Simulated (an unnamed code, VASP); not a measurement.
## In6As in VASP and in the unnamed code

The input INCAR:

```
SYSTEM = In6As
PREC     = Accurate       ! precision mode
ENCUT    = 510            ! plane-wave cutoff, eV
EDIFF    = 1E-7           ! SCF threshold, eV
ISMEAR   = 0              ! smearing method
SIGMA    = 0.2            ! smearing width, eV
LREAL    = .False.        ! projectors in reciprocal space
LASPH    = .True.         ! aspherical terms in the spheres
NELM     = 120            ! most SCF steps
ALGO     = Normal         ! electronic algorithm
ISIF     = 3              ! what is computed and relaxed
LWAVE    = .False.        ! write WAVECAR
LCHARG   = .False.        ! write CHGCAR
GGA      = PE             ! functional
IBRION   = 2              ! ionic algorithm
NSW      = 36             ! ionic steps
EDIFFG   = -0.08          ! ionic threshold
GGA_COMPAT= .False.      
NELMIN   = 4
```

KPOINTS

```
Automatic mesh
0
Gamma
  3 3 3
  0 0 0
```

The input POSCAR:

```
In6As
1.0
    3.1148965000      1.7983863300      5.6650143900
   -3.1148965000      1.7983863300      5.6650143900
    0.0000000000     -3.5967726700      5.6650143900
In As
6 1
Direct
    0.3685987300      0.0818433000      0.7790041600
    0.0818433000      0.7790041600      0.3685987300
    0.2209958400      0.6314012700      0.9181567000
    0.9181567000      0.2209958400      0.6314012700
    0.6314012700      0.9181567000      0.2209958400
    0.7790041600      0.3685987300      0.0818433000
    0.0000000000      0.0000000000      0.0000000000
```

Input for the unnamed code:

```yaml
crystal:
  lattice:
    - [3.1148965, 1.79838633, 5.66501439]
    - [-3.1148965, 1.79838633, 5.66501439]
    - [0.0, -3.59677267, 5.66501439]
  atoms:
    - { symbol: In, position: [0.36859873, 0.0818433, 0.77900416] }
    - { symbol: In, position: [0.0818433, 0.77900416, 0.36859873] }
    - { symbol: In, position: [0.22099584, 0.63140127, 0.9181567] }
    - { symbol: In, position: [0.9181567, 0.22099584, 0.63140127] }
    - { symbol: In, position: [0.63140127, 0.9181567, 0.22099584] }
    - { symbol: In, position: [0.77900416, 0.36859873, 0.0818433] }
    - { symbol: As, position: [0.0, 0.0, 0.0] }
basis:
  ecutwfc: 420
kpoints:
  mp_grid: { grid: [3, 3, 3] }
hamiltonian:
  xc: pbe
scf:
  occupations: { method: gaussian, width: 0.2 }
  lower_state_search: "off"
output:
  forces: true
  stress: true
  eigenvalues: true
relax:
  adjacent_minimum: "off"
  f_tol: 0.08
  max_steps: 16
  cell: { stress_tol: 0.8 }
```

Change from the starting cell: species swapped into the CrF6 type (R-3, No. 148).

Alike in both runs: task relaxation of cell and atoms; functional PBE; k mesh 3 × 3 × 3; occupations gaussian, width 0.2 eV; no spin polarisation.

|  | VASP | unnamed code |
| --- | --- | --- |
| version | VASP 6.6.1 | unnamed code |
| potentials or method | VASP PAW PBE potentials, release 64 (In_d, As_d) | scalar-relativistic, plane waves, PAW |
| plane-wave cutoff (eV) | 510 | 420 |
| valence electrons in the cell | 93 | 93 |

The unnamed code gave:

| Quantity | Value |
| --- | --- |
| gap on the k mesh at the Fermi level, each at its own relaxed structure (eV) | none |
| relaxed volume (Å³/atom) | 27.13 |
| relaxed length of the cell vector where the two differ most in proportion (Å) | 6.902 |

Question: What did VASP give for the same quantities?

Answer: gap on the k mesh at the Fermi level, each at its own relaxed structure (eV): none; relaxed volume (Å³/atom): 27.59; relaxed length of the cell vector where the two differ most in proportion (Å): 6.822.

A gap of «none» marks a metal or a gap that the smearing closes.

The k mesh is coarse, so the values compare programs but aren't converged.

Time and hardware:

|  | VASP | unnamed code |
| --- | --- | --- |
| wall time | not given | 54 s |
| run on | 1 core | 1 thread |
| processor | Intel Xeon 6975P-C (Granite Rapids) | Intel Xeon at 2.7 GHz |
| launch command | `mpirun -np 1 vasp_std > vasp.out` | `dft run input.yaml --threads 1 --pin off --max-ram 2560MiB --backend cpu --events-out ev --progress --plain --runs-dir out` |

Each run was timed once on a shared host, so it is rough. The unnamed code's time covers its whole relaxation, of 8 steps. The unnamed code was a development build.
